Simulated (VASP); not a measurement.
# Sb in VASP: single point with PBEsol+D4

Aim: the single point of Sb with PBEsol+D4.

All numbers are computed with VASP 6.6.1; they aren't measurements. Logs are shortened: lines on timing, memory, paths and dates and some standing lists are left out, and cuts for length are marked.

## Step 1: The cell of the first run

The cell holds a sheet with vacuum, 2 atoms: a = 4.014 Å, b = 4.014 Å, c = 27.100 Å, α = 90.00°, β = 90.00°, γ = 120.00°.

## Step 2: Single point, PBEsol+D4

INCAR

```
SYSTEM = Sb
PREC     = Accurate       ! precision mode
ENCUT    = 400            ! plane-wave cutoff, eV
EDIFF    = 1E-6           ! SCF threshold, eV
ISMEAR   = 0              ! smearing method
SIGMA    = 0.03           ! smearing width, eV
LREAL    = .FALSE.        ! projectors in reciprocal space
LASPH    = .TRUE.         ! aspherical terms in the spheres
NELM     = 120            ! most SCF steps
ALGO     = Normal         ! electronic algorithm
ISIF     = 2              ! what is computed and relaxed
LWAVE    = .FALSE.        ! write WAVECAR
LCHARG   = .FALSE.        ! write CHGCAR
LDIPOL   = .TRUE.       
IDIPOL   = 3            
DIPOL    = 0.5 0.5 0.289
GGA      = PS             ! functional
IVDW     = 13             ! dispersion correction
NBANDS   = 12             ! bands
GGA_COMPAT= .FALSE.      
NELMDL   = -8
```

KPOINTS

```
Automatic mesh
0
G
  12 12 1
  0 0 0
```

POSCAR

```
Sb
1.0
    4.0136001929      0.0000000000      0.0000000000
   -2.0068000965      3.4758797277      0.0000000000
    0.0000000000      0.0000000000     27.1000000030
Sb
2
Direct
    0.3333333333      0.6666666667      0.2584154202
    0.6666666667      0.3333333333      0.3190753547
```

Potentials or basis: VASP PAW PBE potentials, release 64 (Sb).

Started as:

```bash
> cat potpaw_PBE.64/Sb/POTCAR > POTCAR
> mpirun -np 1 vasp_std > vasp.out
```

OUTCAR:

```text
SYSTEM = Sb
   PREC = Accurate
   ENCUT = 400
   EDIFF = 1E-6
   ISMEAR = 0
   LREAL = .FALSE.
   LASPH = .TRUE.
   NELM = 120
   ISIF = 2
   GGA = PS
   IVDW = 13
   NELMDL = -8

 ion  position               nearest neighbor table
   1  0.333  0.667  0.258-   2 2.84   2 2.84   2 2.84
   2  0.667  0.333  0.319-   1 2.84   1 2.84   1 2.84

  LATTYP: Found a hexagonal cell.
 ALAT       =     4.0136001929
 C/A-ratio  =     6.7520427299

  Lattice vectors:

 A1 = (   4.0136001929,   0.0000000000,   0.0000000000)
 A2 = (  -2.0068000965,   3.4758797277,   0.0000000000)
 A3 = (   0.0000000000,   0.0000000000,  27.1000000030)

Analysis of symmetry for initial positions (statically):
=====================================================================
 Subroutine PRICEL returns:
 Original cell was already a primitive cell.

 Routine SETGRP: Setting up the symmetry group for a
 hexagonal supercell.

 Subroutine GETGRP returns: Found 12 space group operations
 (whereof  6 operations were pure point group operations)
 out of a pool of 24 trial point group operations.

The static configuration has the point symmetry C_3v.
 The point group associated with its full space group is D_3d.

Analysis of symmetry for dynamics (positions and initial velocities):
=====================================================================
 Subroutine PRICEL returns:
 Original cell was already a primitive cell.

 Routine SETGRP: Setting up the symmetry group for a
 hexagonal supercell.

 Subroutine GETGRP returns: Found 12 space group operations
 (whereof  6 operations were pure point group operations)
 out of a pool of 24 trial point group operations.

The dynamic configuration has the point symmetry C_3v.
 The point group associated with its full space group is D_3d.

 Subroutine INISYM returns: Found 12 space group operations
 (whereof  6 operations are pure point group operations),
 and found     1 'primitive' translations

----------------------------------------------------------------------------------------

                                     Primitive cell

  volume of cell :     378.0665

  direct lattice vectors                    reciprocal lattice vectors
     4.013600193  0.000000000  0.000000000     0.249152868  0.143848476  0.000000000
    -2.006800097  3.475879728  0.000000000     0.000000000  0.287696951  0.000000000
     0.000000000  0.000000000 27.100000003     0.000000000  0.000000000  0.036900369

  length of vectors
     4.013600193  4.013600193 27.100000003     0.287696951  0.287696951  0.036900369

  position of ions in fractional coordinates (direct lattice)
     0.333333333  0.666666667  0.258415420
     0.666666667  0.333333333  0.319075355

  ion indices of the primitive-cell ions
   primitive index   ion index
                 1           1
                 2           2

----------------------------------------------------------------------------------------

 KPOINTS: Automatic mesh

Automatic generation of k-mesh.
 Grid dimensions read from file:
 generate k-points for:   12   12    1

 Generating k-lattice:

  Cartesian coordinates                     Fractional coordinates (reciprocal lattice)
     0.020762739  0.011987373  0.000000000     0.083333333 -0.000000000  0.000000000
     0.000000000  0.023974746  0.000000000     0.000000000  0.083333333  0.000000000
     0.000000000  0.000000000  0.036900369     0.000000000  0.000000000  1.000000000

  Length of vectors
     0.023974746  0.023974746  0.036900369

  Shift w.r.t. Gamma in fractional coordinates (k-lattice)
     0.000000000  0.000000000  0.000000000

 Subroutine IBZKPT returns following result:
 ===========================================

 Found     19 irreducible k-points:

 Following reciprocal coordinates:
            Coordinates               Weight
  0.000000  0.000000  0.000000      1.000000
  0.083333  0.000000  0.000000      6.000000
  0.166667  0.000000  0.000000      6.000000
  0.250000  0.000000  0.000000      6.000000
  0.333333 -0.000000  0.000000      6.000000
  0.416667  0.000000  0.000000      6.000000
[... 11 lines left out ...]
  0.333333  0.250000  0.000000     12.000000
  0.333333  0.333333  0.000000      2.000000
   k-points           NKPTS =     19   k-points in BZ     NKDIM =     19   number of bands    NBANDS=     12
   number of dos      NEDOS =    301   number of ions     NIONS =      2
   total plane-waves  NPLWV = 141120
   dimension x,y,z NGX =    28 NGY =   28 NGZ =  180
   dimension x,y,z NGXF=    56 NGYF=   56 NGZF=  360
   ions per type =               2
   NGX,Y,Z   is equivalent  to a cutoff of  11.60, 11.60, 11.04 a.u.
   NGXF,Y,Z  is equivalent  to a cutoff of  23.20, 23.20, 22.08 a.u.
 SYSTEM =  Sb
   PREC   = accura    normal or accurate (medium, high low for compatibility)
   ISTART =      0    job   : 0-new  1-cont  2-samecut
   ICHARG =      2    charge: 1-file 2-atom 10-const
   ISPIN  =      1    spin polarized calculation?
   LNONCOLLINEAR =      F non collinear calculations
   LSORBIT =      F    spin-orbit coupling
   LASPH  =      T    aspherical Exc in radial PAW
   ENCUT  =  400.0 eV  29.40 Ry    5.42 a.u.   6.55  6.55 44.19*2*pi/ulx,y,z
   NELM   =    120;   NELMIN=  2; NELMDL= -8     # of ELM steps
   EDIFF  = 0.1E-05   stopping-criterion for ELM
   LREAL  =      F    real-space projection
   EDIFFG = 0.1E-04   stopping-criterion for IOM
   NSW    =      0    number of steps for IOM
   IBRION =     -1    ionic relax: 0-MD 1-quasi-New 2-CG
   NFREE  =      0    steps in history (QN), initial steepest desc. (CG)
   ISIF   =      2    stress and relaxation
   ISYM   =      2    0-nonsym 1-usesym 2-fastsym
   POTIM  = 0.5000    time-step for ionic-motion
   TEBEG  =    0.0;   TEEND  =   0.0 temperature during run
   PSTRESS=    0.0 pullay stress
   NELECT =      10.0000    total number of electrons
   NUPDOWN=      -1.0000    fix difference up-down
   EMIN   =  10.00;   EMAX   =-10.00  energy-range for DOS
   EFERMI =   0.00;   METHOD = LEGACY
   ISMEAR =     0;   SIGMA  =   0.03  broadening in eV -4-tet -1-fermi 0-gaus
   EFERMI_NEDOS =   21; number of points for ismear=-14 and -15
   IALGO  =     38    algorithm
   IMIX   =      4    mixing-type and parameters
     AMIX     =   0.40;   BMIX     =  1.00
     AMIX_MAG =   1.60;   BMIX_MAG =  1.00
  volume/ion in A,a.u.               =     189.03      1275.66
  Fermi-wavevector in a.u.,A,eV,Ry     =   0.487774  0.921759  3.237147  0.237924
  Thomas-Fermi vector in A             =   1.489235
   LORBIT       =      0    0 simple, 1 ext, 2 COOP (PROOUT), +10 PAW based schemes
   GGA     = PS    functional components
   LHFCALC =     F    Hartree Fock is set to
   AEXX    =    0.0000 exact exchange contribution
   IVDW    =    13    specifies the selected vdW correction
   LEPSILON=     F    determine dielectric tensor
   LRPA    =     F    only Hartree local field effects (RPA)
 non-spin polarized calculation
 Gauss-broadening in eV      SIGMA  =   0.03
  energy-cutoff  :      400.00
  volume of cell :      378.07
 maximum number of plane-waves:      6989
 NGX is ok and might be reduce to    28

 dipolmoment           0.000000      0.000000      0.000000 electrons x Angstroem

 number of electron      10.0000000 magnetization

 dipolmoment           0.000000      0.000000     -0.000000 electrons x Angstroem

 Free energy of the ion-electron system (eV)
  ---------------------------------------------------
  ext. energy  EPLUGINS =         0.00000000
  ---------------------------------------------------
  free energy    TOTEN  =        -8.73203328 eV

  energy without entropy =       -8.73203328  energy(sigma->0) =       -8.73203328

 E-fermi :  -2.7483     XC(G=0):  -2.0417

 val. band max:       -2.9111674319   @ k =   0.0000   0.0000   0.0000
 cond. band min:      -1.8313426140   @ k =   0.3333  -0.0000   0.0000
 fundamental gap:      1.0798248179
 Fermi energy:        -2.7483343965

 k-point     1 :       0.0000    0.0000    0.0000
  band No.  band energies     occupation
      1     -14.7131      2.00000
      2      -9.4663      2.00000
      3      -3.8172      2.00000
      4      -2.9112      2.00000
      5      -2.9112      2.00000
      6      -1.2104      0.00000
      7      -0.0815      0.00000
      8      -0.0815      0.00000
      9       1.3008      0.00000
     10       1.5856      0.00000
     11       1.9765      0.00000
     12       2.2400      0.00000

 k-point     2 :       0.0833    0.0000    0.0000
  band No.  band energies     occupation
      1     -14.6333      2.00000
      2      -9.4496      2.00000
      3      -3.7746      2.00000
      4      -3.7123      2.00000
      5      -3.1035      2.00000
      6      -0.7394      0.00000
      7      -0.1469      0.00000
      8       0.1004      0.00000
      9       1.4138      0.00000
     10       1.6713      0.00000
     11       2.0610      0.00000
     12       2.3293      0.00000

 k-point     3 :       0.1667    0.0000    0.0000
  band No.  band energies     occupation
      1     -14.3962      2.00000
      2      -9.4356      2.00000
      3      -4.9090      2.00000
      4      -3.6776      2.00000
      5      -3.5241      2.00000
      6      -1.1913      0.00000
      7       0.4390      0.00000
      8       0.5006      0.00000
      9       1.6715      0.00000
     10       1.9332      0.00000
     11       2.3068      0.00000
     12       2.5826      0.00000
[... 211 lines left out ...]
 k-point    18 :       0.3333    0.2500    0.0000
  band No.  band energies     occupation
      1     -12.1886      2.00000
      2     -11.1408      2.00000
      3      -6.6458      2.00000
      4      -5.3435      2.00000
      5      -4.5852      2.00000
      6      -1.4904      0.00000
      7       0.1792      0.00000
      8       0.7644      0.00000
      9       3.3193      0.00000
     10       3.8509      0.00000
     11       4.2354      0.00000
     12       4.6734      0.00000

 k-point    19 :       0.3333    0.3333    0.0000
  band No.  band energies     occupation
      1     -11.6495      2.00000
      2     -11.6495      2.00000
      3      -6.8395      2.00000
      4      -4.9504      2.00000
      5      -4.9504      2.00000
      6      -1.7175      0.00000
      7       0.5966      0.00000
      8       0.5966      0.00000
      9       3.5988      0.00000
     10       4.5121      0.00000
     11       4.5121      0.00000
     12       4.8939      0.00000

------------------------ aborting loop because EDIFF is reached ----------------------------------------

 vacuum level on the upper side and lower side of the slab       (xc-potential included)        -0.006        -0.006

  DFT-D4 for vdW energy calculation

  Edisp (eV):   -0.26844

  FORCE on cell =-STRESS in cart. coord.  units (eV):
  Direction    XX          YY          ZZ          XY          YZ          ZX
  --------------------------------------------------------------------------------------
  -------------------------------------------------------------------------------------
  Total       0.08367     0.08367     0.19485    -0.00000     0.00000    -0.00000
  in kB       0.35457     0.35457     0.82574    -0.00000     0.00000    -0.00000
  external pressure =        0.51 kB  Pullay stress =        0.00 kB

 VOLUME and BASIS-vectors are now :
 -----------------------------------------------------------------------------
  energy-cutoff  :      400.00
  volume of cell :      378.07
      direct lattice vectors                 reciprocal lattice vectors
     4.013600193  0.000000000  0.000000000     0.249152868  0.143848476  0.000000000
    -2.006800097  3.475879728  0.000000000     0.000000000  0.287696951  0.000000000
     0.000000000  0.000000000 27.100000003     0.000000000  0.000000000  0.036900369

 POSITION                                       TOTAL-FORCE (eV/Angst)
 -----------------------------------------------------------------------------------
     -0.00000      2.31725      7.00306        -0.000000      0.000000     -0.120316
      2.00680      1.15863      8.64694         0.000000     -0.000000      0.120316
 -----------------------------------------------------------------------------------
    total drift:                               -0.000000      0.000000     -0.000004

  FREE ENERGIE OF THE ION-ELECTRON SYSTEM (eV)
  ---------------------------------------------------
  free  energy   TOTEN  =        -9.0004727098 eV

  energy  without entropy=       -9.0004727098  energy(sigma->0) =       -9.00047271

 vacuum level on the upper side and lower side of the slab         1.805         1.804
```

Run time: 2.3 min. Hardware: 1 thread of Intel Xeon (Emerald Rapids), shared host; peak memory 0.35 GiB.

Results:

| Quantity | Value |
| --- | --- |
| Free energy | -9.0005 eV |
| Largest force | 0.120 eV/Å |
| Band gap on the k mesh | 1.08 eV (least direct gap 1.70 eV) |
| Dispersion energy per atom | -0.134 eV |

Forces in eV/Å, atoms in the order of the input:
```
Sb   0.000  0.000 -0.120
Sb   0.000  0.000  0.120
```

Levels at points of the mesh, in eV from the valence-band top:
| k point | band 3 | band 4 | band 5 | band 6 | band 7 | band 8 |
| --- | --- | --- | --- | --- | --- | --- |
| (0.00, 0.00, 0.00) | -0.91 | 0.00 | 0.00 | 1.70 | 2.83 | 2.83 |
| (0.50, 0.00, 0.00) | -3.27 | -1.74 | -1.71 | 1.49 | 2.22 | 3.55 |

Caveat: the PAW data sets were made with another functional, which shifts forces and pressure a little; spin-orbit coupling is left out, which moves the levels of the heavy elements.
